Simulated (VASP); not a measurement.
Input of a VASP 6.6.1 run:

File INCAR:

```
SYSTEM = BN
ALGO = Normal
EDIFF = 1E-6
ENCUT = 600
GGA = PS
GGA_COMPAT = .False.
ISIF = 2
ISMEAR = 0
LASPH = .True.
LCHARG = .False.
LREAL = .False.
LWAVE = .False.
NBANDS = 16
NELM = 120
PREC = Accurate
SIGMA = 0.01
```

KPOINTS

```
k-points
0
Gamma
  12 12 8
  0 0 0
```

The input POSCAR:

```
BN
1.0
    2.5405663116      0.0000000000      0.0000000000
   -1.2702831558      2.2001949659      0.0000000000
    0.0000000000      0.0000000000      4.2026536399
B N
2 2
Direct
    0.3333333333      0.6666666667     -0.0002365679
    0.6666666667      0.3333333333      0.4997634321
    0.3333333333      0.6666666667      0.3742365679
    0.6666666667      0.3333333333      0.8742365679
```

Potentials or basis: VASP PAW PBE potentials, release 64 (B, N).

Run with:

```console
$ cat potpaw_PBE.64/B/POTCAR potpaw_PBE.64/N/POTCAR > POTCAR
$ mpirun -np 1 vasp_std > vasp.out
```

Problem. What does it give for the pressure?

Solution. 0.5 GPa.

Problem. Estimate the band gap on the k mesh.

Solution. 4.95 eV (least direct gap 8.23 eV).

Forces in eV/Å, atoms in the order of the input:
```
B    0.000  0.000  0.004
B    0.000  0.000  0.004
N    0.000  0.000 -0.004
N    0.000  0.000 -0.004
```

Caveat: the PAW data sets were made with another functional, which shifts forces and pressure a little. A k mesh can miss the band edges.

Cost: the PBEsol single point behind this (4 atoms in its input) took 31 s of wall time on one MPI rank of Intel Xeon 8481C. The host was shared with other jobs.
